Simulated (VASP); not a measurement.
# TlZn4C3 (P4/mmm) in VASP: single point with HSE06

Aim: the single point of TlZn4C3 with HSE06.

Program: VASP 6.6.1. These are calculated values, not measurements. Logs are shortened: lines on timing, memory, paths and dates and some standing lists are left out, and cuts for length are marked.

### 1 The cell of the first run

It takes space group P4/mmm (No. 123, tetragonal). Conventional cell: a = 3.546 Å, b = 3.546 Å, c = 8.795 Å, α = 90.00°, β = 90.00°, γ = 90.00°. Within 4.1 Å of Tl (site symmetry 4/mmm) lie 8 C at 3.13 Å and 8 Zn at 3.49 Å and 4 Tl at 3.55 Å. Zn (site symmetry 2mm) has 4 C at 2.10 to 2.25 Å and 5 Zn at 2.51 to 2.77 Å within 2.8 Å. C (site symmetry 4mm) has 4 Zn at 2.10 Å within 2.8 Å. C (site symmetry 4/mmm) has 8 Zn at 2.25 Å within 3.0 Å.

### 2 Single point, HSE06

POSCAR reads:

```
TlZn4C3
1.0
    3.5458610000      0.0000000000      0.0000000000
    0.0000000000      3.5458610000      0.0000000000
    0.0000000000      0.0000000000      8.7954270000
Tl Zn C
1 4 3
Direct
    0.0000000000      0.0000000000      0.5000000000
    0.0000000000      0.5000000000      0.1577300000
    0.5000000000      0.0000000000      0.1577300000
    0.0000000000      0.5000000000      0.8422700000
    0.5000000000      0.0000000000      0.8422700000
    0.5000000000      0.5000000000      0.2864200000
    0.5000000000      0.5000000000      0.7135800000
    0.0000000000      0.0000000000      0.0000000000
```

INCAR.step1 reads:

```
SYSTEM = TlZn4C3
PREC     = Accurate       ! precision mode
ENCUT    = 520            ! plane-wave cutoff, eV
EDIFF    = 1E-5           ! SCF threshold, eV
ISMEAR   = -1             ! smearing method
SIGMA    = 0.1            ! smearing width, eV
LREAL    = .False.        ! projectors in reciprocal space
LASPH    = .True.         ! aspherical terms in the spheres
NELM     = 120            ! most SCF steps
ALGO     = Normal         ! electronic algorithm
ISIF     = 2              ! what is computed and relaxed
LWAVE    = .True.         ! write WAVECAR
LCHARG   = .False.        ! write CHGCAR
NBANDS   = 46             ! bands
GGA      = PE             ! functional
GGA_COMPAT= .False.
```

INCAR.step2 reads:

```
SYSTEM = TlZn4C3
PREC     = Accurate       ! precision mode
ENCUT    = 520            ! plane-wave cutoff, eV
EDIFF    = 1E-6           ! SCF threshold, eV
ISMEAR   = -1             ! smearing method
SIGMA    = 0.1            ! smearing width, eV
LREAL    = .False.        ! projectors in reciprocal space
LASPH    = .True.         ! aspherical terms in the spheres
NELM     = 120            ! most SCF steps
ALGO     = Normal         ! electronic algorithm
ISIF     = 2              ! what is computed and relaxed
LWAVE    = .False.        ! write WAVECAR
LCHARG   = .False.        ! write CHGCAR
GGA      = PE             ! functional
LHFCALC  = .True.         ! exact exchange
HFSCREEN = 0.2079         ! screening, 1/A
PRECFOCK = Normal       
NBANDS   = 46             ! bands
ISTART   = 1            
GGA_COMPAT= .False.
```

KPOINTS reads:

```
regular mesh
0
Gamma
  3 3 1
  0 0 0
```

Potentials or basis: VASP PAW PBE potentials, release 64 (Tl_d, Zn, C).

On the command line:

```sh
$ cat potpaw_PBE.64/Tl_d/POTCAR potpaw_PBE.64/Zn/POTCAR potpaw_PBE.64/C/POTCAR > POTCAR
$ cp INCAR.step1 INCAR
$ mpirun -np 1 vasp_std > vasp.out
$ cp INCAR.step2 INCAR
$ mpirun -np 1 vasp_std > vasp.out
```

OUTCAR:

```text
SYSTEM = TlZn4C3
   PREC = Accurate
   ENCUT = 520
   EDIFF = 1E-6
   ISMEAR = -1
   LREAL = .False.
   LASPH = .True.
   NELM = 120
   ISIF = 2
   GGA = PE
   LHFCALC = .True.
   HFSCREEN = 0.2079
   PRECFOCK = Normal
   ISTART = 1

 ion  position               nearest neighbor table
   1  0.000  0.000  0.500-   2 3.49   3 3.49   4 3.49   5 3.49   2 3.49   4 3.49   3 3.49   5 3.49

   2  0.000  0.500  0.158-   6 2.10   6 2.10   8 2.25   8 2.25   3 2.51   3 2.51   3 2.51   3 2.51
                             4 2.77   1 3.49   1 3.49
   3  0.500  0.000  0.158-   6 2.10   6 2.10   8 2.25   8 2.25   2 2.51   2 2.51   2 2.51   2 2.51
                             5 2.77   1 3.49   1 3.49
   4  0.000  0.500  0.842-   7 2.10   7 2.10   8 2.25   8 2.25   5 2.51   5 2.51   5 2.51   5 2.51
                             2 2.77   1 3.49   1 3.49
   5  0.500  0.000  0.842-   7 2.10   7 2.10   8 2.25   8 2.25   4 2.51   4 2.51   4 2.51   4 2.51
                             3 2.77   1 3.49   1 3.49
   6  0.500  0.500  0.286-   2 2.10   3 2.10   3 2.10   2 2.10
   7  0.500  0.500  0.714-   4 2.10   5 2.10   5 2.10   4 2.10
   8  0.000  0.000  0.000-   2 2.25   3 2.25   4 2.25   5 2.25   2 2.25   4 2.25   3 2.25   5 2.25

  LATTYP: Found a simple tetragonal cell.
 ALAT       =     3.5458610000
 C/A-ratio  =     2.4804770971

  Lattice vectors:

 A1 = (   3.5458610000,   0.0000000000,   0.0000000000)
 A2 = (   0.0000000000,   3.5458610000,   0.0000000000)
 A3 = (   0.0000000000,   0.0000000000,   8.7954270000)

Analysis of symmetry for initial positions (statically):
=====================================================================
 Subroutine PRICEL returns:
 Original cell was already a primitive cell.

 Routine SETGRP: Setting up the symmetry group for a
 simple tetragonal supercell.

 Subroutine GETGRP returns: Found 16 space group operations
 (whereof 16 operations were pure point group operations)
 out of a pool of 16 trial point group operations.

The static configuration has the point symmetry D_4h.

Analysis of symmetry for dynamics (positions and initial velocities):
=====================================================================
 Subroutine PRICEL returns:
 Original cell was already a primitive cell.

 Routine SETGRP: Setting up the symmetry group for a
 simple tetragonal supercell.

[... 105 lines left out ...]
   NELECT =      73.0000    total number of electrons
   NUPDOWN=      -1.0000    fix difference up-down
   EMIN   =  10.00;   EMAX   =-10.00  energy-range for DOS
   EFERMI =   0.00;   METHOD = LEGACY
   ISMEAR =    -1;   SIGMA  =   0.10  broadening in eV -4-tet -1-fermi 0-gaus
   EFERMI_NEDOS =   21; number of points for ismear=-14 and -15
   IALGO  =     38    algorithm
   IMIX   =      1    mixing-type and parameters
     AMIX     =   0.40;   BMIX     =  1.00
     AMIX_MAG =   1.60;   BMIX_MAG =  1.00
  volume/ion in A,a.u.               =      13.82        93.28
  Fermi-wavevector in a.u.,A,eV,Ry     =   1.425440  2.693691 27.645403  2.031880
  Thomas-Fermi vector in A             =   2.545824
   LORBIT       =      0    0 simple, 1 ext, 2 COOP (PROOUT), +10 PAW based schemes
   GGA     = PE    functional components
   LHFCALC =     T    Hartree Fock is set to
   PRECFOCK=normal    Normal, Fast or Accurate (Low or Medium for compatibility)
   ENCUT4O =  -1.0   cutoff for four orbital integrals eV
   NKREDX  =     1    reduce k-point grid by
   NKREDY  =     1    reduce k-point grid by
   NKREDZ  =     1    reduce k-point grid by
   AEXX    =    0.2500 exact exchange contribution
   HFSCREEN=    0.2079 screening length (either q_TF or 0.3 A-1)
   HFSCREENC=   0.2079 screening length for correlation (either q_TF or 0.3 A-1)
   ENCUTFOCK=  -1.0 apply spherical cutoff to Coloumb kernel
   IVDW    =     0    specifies the selected vdW correction
   LEPSILON=     F    determine dielectric tensor
   LRPA    =     F    only Hartree local field effects (RPA)
 non-spin polarized calculation
  energy-cutoff  :      520.00
  volume of cell :      110.59
 maximum number of plane-waves:      2985
 NGX is ok and might be reduce to    28

 number of electron      73.0000072 magnetization

 Free energy of the ion-electron system (eV)
  ---------------------------------------------------
  ext. energy  EPLUGINS =         0.00000000
  ---------------------------------------------------
  free energy    TOTEN  =       -28.93621966 eV

  energy without entropy =      -28.79685301  energy(sigma->0) =      -28.86653634

 E-fermi :   3.7964     XC(G=0):  -9.2319

 val. band max:        3.7606284564   @ k =   0.3333   0.0000   0.0000
 cond. band min:       4.0638781593   @ k =   0.3333   0.0000   0.0000
 fundamental gap:      0.3032497030
 Fermi energy:         3.7963698257

 k-point     1 :       0.0000    0.0000    0.0000
  band No.  band energies     occupation
      1     -11.0580      2.00000
      2      -9.5988      2.00000
      3      -8.9233      2.00000
      4      -8.8437      2.00000
      5      -8.6934      2.00000
      6      -8.4889      2.00000
[... 136 lines left out ...]
     45      10.6442      0.00000
     46      12.5163      0.00000

------------------------ aborting loop because EDIFF is reached ----------------------------------------

  FORCE on cell =-STRESS in cart. coord.  units (eV):
  Direction    XX          YY          ZZ          XY          YZ          ZX
  --------------------------------------------------------------------------------------
  -------------------------------------------------------------------------------------
  Total        3.6073443      3.6073443     -0.8750183      0.0000000      0.0000000      0.0000000
  in kB       52.2634214     52.2634214    -12.6773175      0.0000000      0.0000000      0.0000000
  external PRESSURE =      30.6165084 kB  Pullay stress =       0.0000000 kB

 VOLUME and BASIS-vectors are now :
 -----------------------------------------------------------------------------
  energy-cutoff  :      520.00
  volume of cell :      110.59
      direct lattice vectors                 reciprocal lattice vectors
     3.545861000  0.000000000  0.000000000     0.282018951  0.000000000  0.000000000
     0.000000000  3.545861000  0.000000000     0.000000000  0.282018951  0.000000000
     0.000000000  0.000000000  8.795427000     0.000000000  0.000000000  0.113695447

 POSITION                                       TOTAL-FORCE (eV/Angst)
 -----------------------------------------------------------------------------------
      0.00000      0.00000      4.39771        -0.000000     -0.000000      0.000000
      0.00000      1.77293      1.38730         0.000000      0.000000      0.246220
      1.77293      0.00000      1.38730        -0.000000     -0.000000      0.246220
      0.00000      1.77293      7.40812        -0.000000      0.000000     -0.246220
      1.77293      0.00000      7.40812        -0.000000     -0.000000     -0.246220
      1.77293      1.77293      2.51919        -0.000000     -0.000000     -0.629795
      1.77293      1.77293      6.27624        -0.000000     -0.000000      0.629795
      0.00000      0.00000      0.00000        -0.000000     -0.000000      0.000000
 -----------------------------------------------------------------------------------
    total drift:                               -0.000000     -0.000000      0.000004

  FREE ENERGIE OF THE ION-ELECTRON SYSTEM (eV)
  ---------------------------------------------------
  free  energy   TOTEN  =       -28.9362196582 eV

  energy  without entropy=      -28.7968530120  energy(sigma->0) =      -28.86653634
```

OUTCAR.step1:

```text
SYSTEM = TlZn4C3
   PREC = Accurate
   ENCUT = 520
   EDIFF = 1E-5
   ISMEAR = -1
   LREAL = .False.
   LASPH = .True.
[... 373 lines left out ...]
      1.77293      1.77293      2.51919        -0.000000     -0.000000     -0.663383
      1.77293      1.77293      6.27624         0.000000      0.000000      0.663383
      0.00000      0.00000      0.00000         0.000000     -0.000000      0.000000
 -----------------------------------------------------------------------------------
    total drift:                                0.000000      0.000000      0.000000

  FREE ENERGIE OF THE ION-ELECTRON SYSTEM (eV)
  ---------------------------------------------------
  free  energy   TOTEN  =       -24.8667586300 eV

  energy  without entropy=      -24.6783521099  energy(sigma->0) =      -24.77255537
```

Run time: 17 min. Hardware: 1 thread of Intel Xeon 8259CL, shared host; peak memory 0.37 GiB.

What came out:

```yaml
Free_energy: -28.9362 eV
Pressure: 3.1 GPa
Largest_force: 0.630 eV/Å
Band_gap_on_the_k_mesh: zero (an odd number of electrons rules out a gap without spin polarisation)
```

Forces in eV/Å, atoms in the order of the input:
```
Tl   0.000  0.000  0.000
Zn   0.000  0.000  0.246
Zn   0.000  0.000  0.246
Zn   0.000  0.000 -0.246
Zn   0.000  0.000 -0.246
C    0.000  0.000 -0.630
C    0.000  0.000  0.630
C    0.000  0.000  0.000
```

Stress tensor (GPa, compression positive):
```
 5.23  0.00  0.00
 0.00  5.23  0.00
 0.00  0.00 -1.27
```

Caveat: the k points lie up to 0.71 Å⁻¹ apart, too coarse for converged energies and pressures of a metal; the PAW data sets were made with another functional, which shifts forces and pressure a little; spin-orbit coupling is left out, which moves the levels of the heavy elements.

The gap in the log of VASP goes by the Fermi energy; the results here count the filled bands.